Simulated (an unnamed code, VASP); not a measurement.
**One calculation of In2Sb, two programs**

The input POSCAR:

```
In2Sb
1.0
    5.5779255825      0.0000000000      0.0000000000
   -2.7889627913      4.8306252549      0.0000000000
    0.0000000000      0.0000000000      6.4473186209
In Sb
4 2
Direct
    0.6666666667      0.3333333333      0.2500000000
    0.3333333333      0.6666666667      0.7500000000
    0.0000000000      0.0000000000      0.5000000000
    0.0000000000      0.0000000000      0.0000000000
    0.6666666667      0.3333333333      0.7500000000
    0.3333333333      0.6666666667      0.2500000000
```

File INCAR.step1:

```
SYSTEM = In2Sb
ALGO = Normal
EDIFF = 1E-5
ENCUT = 550
GGA = PE
GGA_COMPAT = .False.
ISMEAR = 0
LASPH = .True.
LCHARG = .False.
LREAL = .False.
LWAVE = .True.
NBANDS = 40
NELM = 120
PREC = Accurate
SIGMA = 0.15
```

Contents of INCAR.step2:

```
SYSTEM = In2Sb
ALGO = Normal
EDIFF = 1E-6
ENCUT = 550
GGA_COMPAT = .False.
ISIF = 2
ISMEAR = 0
ISTART = 1
LASPH = .True.
LCHARG = .False.
LMIXTAU = .True.
LREAL = .False.
LWAVE = .False.
METAGGA = R2SCAN
NBANDS = 40
NELM = 120
PREC = Accurate
SIGMA = 0.15
```

KPOINTS

```
k-points
0
Gamma
  12 12 8
  0 0 0
```

Input for the unnamed code:

```yaml
crystal:
  lattice:
    - [5.5779255825, 0.0, 0.0]
    - [-2.7889627913, 4.8306252549, 0.0]
    - [0.0, 0.0, 6.4473186209]
  atoms:
    - { symbol: In, position: [0.6666666667, 0.3333333333, 0.25] }
    - { symbol: In, position: [0.3333333333, 0.6666666667, 0.75] }
    - { symbol: In, position: [0.0, 0.0, 0.5] }
    - { symbol: In, position: [0.0, 0.0, 0.0] }
    - { symbol: Sb, position: [0.6666666667, 0.3333333333, 0.75] }
    - { symbol: Sb, position: [0.3333333333, 0.6666666667, 0.25] }
basis:
  ecutwfc: 500
kpoints:
  mp_grid: { grid: [12, 12, 8] }
hamiltonian:
  xc: r2scan
scf:
  occupations: { method: gaussian, width: 0.15 }
output:
  forces: true
  stress: true
  eigenvalues: true
```

Change from the starting cell: strain +0.030 along x and y, +0.000 along z, atoms carried along.

Alike in both runs: task single point; functional r2SCAN; k mesh 12 × 12 × 8; occupations gaussian, width 0.15 eV; no spin polarisation.

|  | VASP | unnamed code |
| --- | --- | --- |
| version | VASP 6.6.1 | unnamed code |
| potentials or method | VASP PAW PBE potentials, release 64 (In_d, Sb) | scalar-relativistic, plane waves, PAW |
| plane-wave cutoff (eV) | 550 | 500 |
| valence electrons in the cell | 62 | 82 |

|  | VASP | unnamed code | unnamed code less VASP |
| --- | --- | --- | --- |
| gap on the k mesh at the Fermi level (eV) | none | none | - |
| pressure (GPa) | -2.2 | -2.2 | +0.03 |
| traceless stress, the component that is largest in VASP (GPa) | 0.63 | 0.63 | -0.003 |

VASP's potentials were made for PBE, not for r2SCAN. A gap of «none» marks a metal or a gap that the smearing closes. VASP's potentials hold 62 valence electrons a cell and the unnamed code's 82, so a difference there can come from the potentials and not from the codes.

Spin-orbit coupling is off throughout.

Cost of the runs:

|  | unnamed code | VASP |
| --- | --- | --- |
| wall time | 32 s | not given |
| run on | 2 threads | 1 core |
| processor | AMD EPYC 7R43 (Zen 3) | virtual AMD Turin |
| launch command | `dft run input.yaml --threads 2 --pin off --max-ram 5120MiB --backend cpu --events-out ev --progress --plain --runs-dir out` | `mpirun -np 1 vasp_std > vasp.out` |

Each time is that of a single run on a host shared with other jobs, which can slow it. A time includes anything else that the run computed. The unnamed code was a development build.
